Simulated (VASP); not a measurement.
Runs of VASP 6.6.1 on HoO3. The structure is that of space group Fm-3m (No. 225), or close to it. The cells are those of the table. The cell was generated, and may not be a known phase.

```csv
task,cell,k mesh,gap on the mesh (eV),pressure (GPa)
relaxation of cell and atoms,"relaxed from a = 4.106 Å, angles 60.0°, 4 atoms",6 × 6 × 6,none,0.0
single point,"a = 4.106 Å, angles 60.0°, 4 atoms",6 × 6 × 6,none,(a)
single point,"a = 3.909 Å, angles 60.0°, 4 atoms",14 × 14 × 14,none,0.1
single point,"a = 3.910 Å, angles 60.0°, 4 atoms",6 × 6 × 6,none,0.0
relaxation of cell and atoms,"relaxed from a = 3.910 Å, angles 60.0°, 4 atoms",14 × 14 × 14,none,0.0
```

Alike in all rows: level PBE; potentials or basis VASP PAW PBE potentials, release 64 (Ho_3, O), 4f in core; no spin polarisation; cutoff (eV) 600; smearing gaussian 0.1 eV.

**Question.** Fill in the values left out.

**Answer.** (a) -16.8.

Caveats: spin-orbit coupling is left out, which moves the levels of the heavy elements; the 4f electrons are frozen in the core, so they carry no moment and show no levels; an odd number of electrons without spin polarisation forces a metal; a magnetic or distorted state may lie lower; the run has no spin polarisation; the cell stands under tension (at least some runs); the relaxation stopped at its first step, so nothing moved (at least some runs).

A k mesh can miss the band edges, and the runs leave out spin-orbit coupling on Ho.

A gap of «none» marks levels without a gap at the run's occupations.

Wall times with 4 atoms in the input: PBE single point (3 runs), 22 s to 1.7 min each; PBE cell relaxation (2 runs), 78 to 98 s each. They ran on one MPI rank of Intel Xeon Platinum 8259CL (Skylake/Cascade Lake). Launch command: `mpirun -np 1 vasp_std > vasp.out`. The times give a sense of scale, and aren't a controlled comparison. The hosts were shared, so the times are rough.
